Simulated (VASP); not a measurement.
# V3Te8Mo (P3m1) in VASP: single point with PBE

Aim: the single point of V3Te8Mo with PBE.

Everything below comes from runs of VASP 6.6.1. Logs are shortened: lines on timing, memory, paths and dates and some standing lists are left out, and cuts for length are marked.

## 1. The cell of the first run

The typed cell holds 12 atoms: a = 3.584 Å, b = 3.584 Å, c = 29.958 Å, α = 90.00°, β = 90.00°, γ = 120.00°.

## 2. Single point, PBE, collinear spin, ferrimagnetic start

Contents of INCAR:

```
SYSTEM = V3Te8Mo
PREC     = Accurate       ! precision mode
ENCUT    = 520            ! plane-wave cutoff, eV
EDIFF    = 1E-6           ! SCF threshold, eV
ISMEAR   = 0              ! smearing method
SIGMA    = 0.1            ! smearing width, eV
LREAL    = .FALSE.        ! projectors in reciprocal space
LASPH    = .TRUE.         ! aspherical terms in the spheres
NELM     = 150            ! most SCF steps
ALGO     = Normal         ! electronic algorithm
ISIF     = 2              ! what is computed and relaxed
LWAVE    = .FALSE.        ! write WAVECAR
LCHARG   = .FALSE.        ! write CHGCAR
ISPIN    = 2              ! spin polarisation
MAGMOM   = 0.96 -0.96 -0.96 0 0 0 0 0 0 0 0 0 ! initial moments
LORBIT   = 11             ! projections on sites
LMAXMIX  = 4              ! l up to which the mixer works
GGA      = PE             ! functional
NBANDS   = 66             ! bands
```

Contents of KPOINTS:

```
regular mesh
0
G
  6 6 1
  0 0 0
```

Contents of POSCAR:

```
V3Te8Mo
1.0
    3.5842021000      0.0000000000      0.0000000000
   -1.7921010000      3.1040100000      0.0000000000
    0.0000000000      0.0000000000     29.9584385000
V Te Mo
3 8 1
Direct
    0.0000000000      0.0000000000      0.7482140000
    0.0000000000      0.0000000000      0.2516650000
    0.0000000000      0.0000000000      0.5001190000
    0.6666667000      0.3333333000      0.1936190000
    0.6666667000      0.3333333000      0.4420420000
    0.6666667000      0.3333333000      0.6902280000
    0.6666667000      0.3333333000      0.9391430000
    0.3333333000      0.6666667000      0.0608620000
    0.3333333000      0.6666667000      0.3096970000
    0.3333333000      0.6666667000      0.5581260000
    0.3333333000      0.6666667000      0.8062820000
    0.0000000000      0.0000000000      0.0000030000
```

Potentials or basis: VASP PAW PBE potentials, release 64 (V_sv, Te, Mo_sv).

Command:

```console
> cat potpaw_PBE.64/V_sv/POTCAR potpaw_PBE.64/Te/POTCAR potpaw_PBE.64/Mo_sv/POTCAR > POTCAR
> mpirun -np 1 vasp_std > vasp.out
```

OUTCAR:

```text
SYSTEM = V3Te8Mo
   PREC = Accurate
   ENCUT = 520
   EDIFF = 1E-6
   ISMEAR = 0
   LREAL = .FALSE.
   LASPH = .TRUE.
   NELM = 150
   ISIF = 2
   ISPIN = 2
   LORBIT = 11
   GGA = PE

 ion  position               nearest neighbor table
   1  0.000  0.000  0.748-   6 2.70   6 2.70   6 2.70  11 2.70  11 2.70  11 2.70
   2  0.000  0.000  0.252-   9 2.70   9 2.70   9 2.70   4 2.70   4 2.70   4 2.70
   3  0.000  0.000  0.500-  10 2.70  10 2.70  10 2.70   5 2.70   5 2.70   5 2.70
   4  0.667  0.333  0.194-   2 2.70   2 2.70   2 2.70
   5  0.667  0.333  0.442-   3 2.70   3 2.70   3 2.70
   6  0.667  0.333  0.690-   1 2.70   1 2.70   1 2.70
   7  0.667  0.333  0.939-  12 2.76  12 2.76  12 2.76
   8  0.333  0.667  0.061-  12 2.76  12 2.76  12 2.76
   9  0.333  0.667  0.310-   2 2.70   2 2.70   2 2.70
  10  0.333  0.667  0.558-   3 2.70   3 2.70   3 2.70
  11  0.333  0.667  0.806-   1 2.70   1 2.70   1 2.70
  12  0.000  0.000  0.000-   8 2.76   8 2.76   8 2.76   7 2.76   7 2.76   7 2.76

  LATTYP: Found a hexagonal cell.
 ALAT       =     3.5842021000
 C/A-ratio  =     8.3584679837

  Lattice vectors:

 A1 = (   3.5842021000,   0.0000000000,   0.0000000000)
 A2 = (  -1.7921010000,   3.1040100000,   0.0000000000)
 A3 = (   0.0000000000,   0.0000000000,  29.9584385000)

Analysis of symmetry for initial positions (statically):
=====================================================================
 Subroutine PRICEL returns:
 Original cell was already a primitive cell.

 Routine SETGRP: Setting up the symmetry group for a
 hexagonal supercell.

 Subroutine GETGRP returns: Found  6 space group operations
 (whereof  6 operations were pure point group operations)
 out of a pool of 24 trial point group operations.

The static configuration has the point symmetry C_3v.

Analysis of symmetry for dynamics (positions and initial velocities):
=====================================================================
 Subroutine PRICEL returns:
 Original cell was already a primitive cell.

 Routine SETGRP: Setting up the symmetry group for a
 hexagonal supercell.

 Subroutine GETGRP returns: Found  6 space group operations
 (whereof  6 operations were pure point group operations)
 out of a pool of 24 trial point group operations.

The dynamic configuration has the point symmetry C_3v.

Analysis of structural, dynamic, and magnetic symmetry:
=====================================================================
 Subroutine PRICEL returns:
 Original cell was already a primitive cell.

 Routine SETGRP: Setting up the symmetry group for a
 hexagonal supercell.

 Subroutine GETGRP returns: Found  6 space group operations
 (whereof  6 operations were pure point group operations)
 out of a pool of 24 trial point group operations.

The overall configuration has the point symmetry C_3v.

 Subroutine INISYM returns: Found  6 space group operations
 (whereof  6 operations are pure point group operations),
 and found     1 'primitive' translations

----------------------------------------------------------------------------------------

                                     Primitive cell

  volume of cell :     333.2996

  direct lattice vectors                    reciprocal lattice vectors
     3.584202100  0.000000000  0.000000000     0.279002124  0.161081951  0.000000000
    -1.792101000  3.104010000  0.000000000     0.000000000  0.322163911  0.000000000
     0.000000000  0.000000000 29.958438500     0.000000000  0.000000000  0.033379577

  length of vectors
     3.584202100  3.584202014 29.958438500     0.322163903  0.322163911  0.033379577

  position of ions in fractional coordinates (direct lattice)
     0.000000000  0.000000000  0.748214000
     0.000000000  0.000000000  0.251665000
     0.000000000  0.000000000  0.500119000
     0.666666700  0.333333300  0.193619000
     0.666666700  0.333333300  0.442042000
[... 61 lines left out ...]
   dimension x,y,z NGX =    28 NGY =   28 NGZ =  224
   dimension x,y,z NGXF=    56 NGYF=   56 NGZF=  448
   ions per type =               3   8   1
   NGX,Y,Z   is equivalent  to a cutoff of  12.99, 12.99, 12.43 a.u.
   NGXF,Y,Z  is equivalent  to a cutoff of  25.97, 25.97, 24.86 a.u.
 SYSTEM =  V3Te8Mo
   PREC   = accura    normal or accurate (medium, high low for compatibility)
   ISTART =      0    job   : 0-new  1-cont  2-samecut
   ICHARG =      2    charge: 1-file 2-atom 10-const
   ISPIN  =      2    spin polarized calculation?
   LNONCOLLINEAR =      F non collinear calculations
   LSORBIT =      F    spin-orbit coupling
   LASPH  =      T    aspherical Exc in radial PAW
   ENCUT  =  520.0 eV  38.22 Ry    6.18 a.u.   6.66  6.66 55.70*2*pi/ulx,y,z
   NELM   =    150;   NELMIN=  2; NELMDL= -5     # of ELM steps
   EDIFF  = 0.1E-05   stopping-criterion for ELM
   LREAL  =      F    real-space projection
[... 7 lines left out ...]
   TEBEG  =    0.0;   TEEND  =   0.0 temperature during run
   PSTRESS=    0.0 pullay stress
   NELECT =     101.0000    total number of electrons
   NUPDOWN=      -1.0000    fix difference up-down
   EMIN   =  10.00;   EMAX   =-10.00  energy-range for DOS
   EFERMI =   0.00;   METHOD = LEGACY
   ISMEAR =     0;   SIGMA  =   0.10  broadening in eV -4-tet -1-fermi 0-gaus
   EFERMI_NEDOS =   21; number of points for ismear=-14 and -15
   IALGO  =     38    algorithm
   IMIX   =      4    mixing-type and parameters
     AMIX     =   0.40;   BMIX     =  1.00
     AMIX_MAG =   1.60;   BMIX_MAG =  1.00
  volume/ion in A,a.u.               =      27.77       187.43
  Fermi-wavevector in a.u.,A,eV,Ry     =   1.099606  2.077954 16.451253  1.209133
  Thomas-Fermi vector in A             =   2.236003
   LORBIT       =     11    0 simple, 1 ext, 2 COOP (PROOUT), +10 PAW based schemes
   GGA     = PE    functional components
   LHFCALC =     F    Hartree Fock is set to
   AEXX    =    0.0000 exact exchange contribution
   IVDW    =     0    specifies the selected vdW correction
   LEPSILON=     F    determine dielectric tensor
   LRPA    =     F    only Hartree local field effects (RPA)
 spin polarized calculation
 Gauss-broadening in eV      SIGMA  =   0.10
  energy-cutoff  :      520.00
  volume of cell :      333.30
 maximum number of plane-waves:      9051
 NGX is ok and might be reduce to    28
   NGX = 13   NGY = 13   NGZ =111

 number of electron     101.0000000 magnetization      -0.6141501

 Free energy of the ion-electron system (eV)
  ---------------------------------------------------
  ext. energy  EPLUGINS =         0.00000000
  ---------------------------------------------------
  free energy    TOTEN  =       -66.16036369 eV

  energy without entropy =      -66.13006595  energy(sigma->0) =      -66.14521482

 E-fermi :   6.5224     XC(G=0):  -9.5767

 val. band max:        6.4869185015   @ k =   0.3333   0.1667   0.0000
 cond. band min:       6.5370120560   @ k =   0.3333   0.1667   0.0000
 fundamental gap:      0.0500935545
 Fermi energy:         6.5224451988

 spin component 1

 k-point     1 :       0.0000    0.0000    0.0000
  band No.  band energies     occupation
      1     -58.3215      1.00000
      2     -57.6450      1.00000
      3     -57.6336      1.00000
      4     -55.0266      1.00000
      5     -32.1821      1.00000
      6     -32.1821      1.00000
[... 444 lines left out ...]
     61       8.2999      0.00000
     62       8.3118      0.00000
 Fermi energy:         6.5224451988

 spin component 2

 k-point     1 :       0.0000    0.0000    0.0000
  band No.  band energies     occupation
      1     -58.3283      1.00000
      2     -58.3124      1.00000
      3     -57.6319      1.00000
      4     -55.0269      1.00000
      5     -32.1887      1.00000
      6     -32.1887      1.00000
[... 444 lines left out ...]
     61       8.2427      0.00000
     62       8.2495      0.00000
 [bands above 62 left out]

------------------------ aborting loop because EDIFF is reached ----------------------------------------

  FORCE on cell =-STRESS in cart. coord.  units (eV):
  Direction    XX          YY          ZZ          XY          YZ          ZX
  --------------------------------------------------------------------------------------
  -------------------------------------------------------------------------------------
  Total       -0.6566903     -0.6566903     -0.2049093     -0.0000000      0.0000000     -0.0000000
  in kB       -3.1567226     -3.1567225     -0.9850026     -0.0000001      0.0000000     -0.0000000
  external PRESSURE =      -2.4328159 kB  Pullay stress =       0.0000000 kB

 VOLUME and BASIS-vectors are now :
 -----------------------------------------------------------------------------
  energy-cutoff  :      520.00
  volume of cell :      333.30
      direct lattice vectors                 reciprocal lattice vectors
     3.584202100  0.000000000  0.000000000     0.279002124  0.161081951  0.000000000
    -1.792101000  3.104010000  0.000000000     0.000000000  0.322163911  0.000000000
     0.000000000  0.000000000 29.958438500     0.000000000  0.000000000  0.033379577

 POSITION                                       TOTAL-FORCE (eV/Angst)
 -----------------------------------------------------------------------------------
      0.00000      0.00000     22.41532        -0.000000      0.000000      0.003904
      0.00000      0.00000      7.53949        -0.000000      0.000000     -0.010078
      0.00000      0.00000     14.98278        -0.000000      0.000000      0.006817
      1.79210      1.03467      5.80052         0.000000      0.000000      0.039786
      1.79210      1.03467     13.24289         0.000000      0.000000      0.026597
      1.79210      1.03467     20.67815        -0.000000      0.000000      0.030243
      1.79210      1.03467     28.13526        -0.000000      0.000000     -0.056356
     -0.00000      2.06934      1.82333         0.000000     -0.000000      0.055782
     -0.00000      2.06934      9.27804         0.000000     -0.000000     -0.029659
     -0.00000      2.06934     16.72058         0.000000     -0.000000     -0.032772
     -0.00000      2.06934     24.15495        -0.000000      0.000000     -0.034728
      0.00000      0.00000      0.00009        -0.000000      0.000000      0.000463
 -----------------------------------------------------------------------------------
    total drift:                               -0.000000     -0.000000     -0.000174

  FREE ENERGIE OF THE ION-ELECTRON SYSTEM (eV)
  ---------------------------------------------------
  free  energy   TOTEN  =       -66.1603636911 eV

  energy  without entropy=      -66.1300659528  energy(sigma->0) =      -66.14521482

 total charge

# of ion       s       p       d       tot
------------------------------------------
    1        2.220   6.170   3.038  11.428
    2        2.220   6.170   3.038  11.428
    3        2.221   6.170   3.037  11.428
    4        1.387   1.974   0.047   3.408
    5        1.389   1.967   0.048   3.404
    6        1.389   1.969   0.048   3.405
    7        1.390   1.940   0.057   3.387
    8        1.390   1.940   0.057   3.387
    9        1.389   1.968   0.048   3.405
   10        1.389   1.968   0.048   3.404
   11        1.387   1.973   0.047   3.407
   12        2.250   6.136   3.908  12.294
--------------------------------------------------
tot         20.019  40.344  13.421  73.785

 magnetization (x)

# of ion       s       p       d       tot
------------------------------------------
    1        0.009   0.005   0.680   0.693
    2       -0.009  -0.005  -0.684  -0.697
    3       -0.008  -0.004  -0.657  -0.670
    4        0.002   0.053  -0.002   0.053
    5        0.002   0.053  -0.002   0.052
    6       -0.002  -0.052   0.002  -0.052
    7        0.000   0.001   0.000   0.001
    8       -0.000  -0.001  -0.000  -0.001
    9        0.002   0.052  -0.002   0.052
   10        0.002   0.052  -0.002   0.052
   11       -0.002  -0.053   0.002  -0.053
   12       -0.000  -0.000  -0.000  -0.000
--------------------------------------------------
tot         -0.005   0.100  -0.666  -0.570
```

It took 9.9 min on 1 thread of AMD EPYC 9R45 (Zen 5), shared host; peak memory 0.65 GiB.

Results:

```
Free energy                                           : -66.1604 eV
Pressure                                              : -0.2 GPa
Largest force                                         : 0.056 eV/Å
Net moment                                            : -0.61 μB per cell
Site moments                                          : V +0.69, -0.70, -0.67; Te +0.05, -0.05, +0.00, -0.00 (each value once); Mo -0.00 μB
Valence electrons inside the program's atomic spheres : V 11.43; Te 3.41, 3.40, 3.39 (each value once); Mo 12.29
```

Forces in eV/Å, atoms in the order of the input:
```
V    0.000  0.000  0.004
V    0.000  0.000 -0.010
V    0.000  0.000  0.007
Te   0.000  0.000  0.040
Te   0.000  0.000  0.027
Te   0.000  0.000  0.030
Te   0.000  0.000 -0.056
Te   0.000  0.000  0.056
Te   0.000  0.000 -0.030
Te   0.000  0.000 -0.033
Te   0.000  0.000 -0.035
Mo   0.000  0.000  0.000
```

Stress tensor (GPa, compression positive):
```
-0.32  0.00  0.00
 0.00 -0.32  0.00
 0.00  0.00 -0.10
```

Levels at points of the mesh, in eV from the Fermi level:
Spin up:
| k point | band 47 | band 48 | band 49 | band 50 | band 51 | band 52 | band 53 | band 54 |
| --- | --- | --- | --- | --- | --- | --- | --- | --- |
| (0.00, 0.00, 0.00) | 0.23 | 0.29 | 0.29 | 0.29 | 0.29 | 0.44 | 0.97 | 0.97 |
| (0.50, 0.00, 0.00) | -0.90 | -0.61 | -0.57 | -0.53 | -0.40 | -0.31 | 0.32 | 0.35 |
Spin down:
| k point | band 49 | band 50 | band 51 | band 52 | band 53 | band 54 |
| --- | --- | --- | --- | --- | --- | --- |
| (0.00, 0.00, 0.00) | -0.21 | 0.30 | 0.30 | 0.35 | 0.97 | 0.97 |
| (0.50, 0.00, 0.00) | -0.60 | -0.57 | -0.51 | -0.35 | 0.32 | 0.35 |

Caveat: spin-orbit coupling is left out, which moves the levels of the heavy elements; this functional lacks dispersion, which binds layers or chains, so the pressure and a relaxed spacing across them are unreliable.
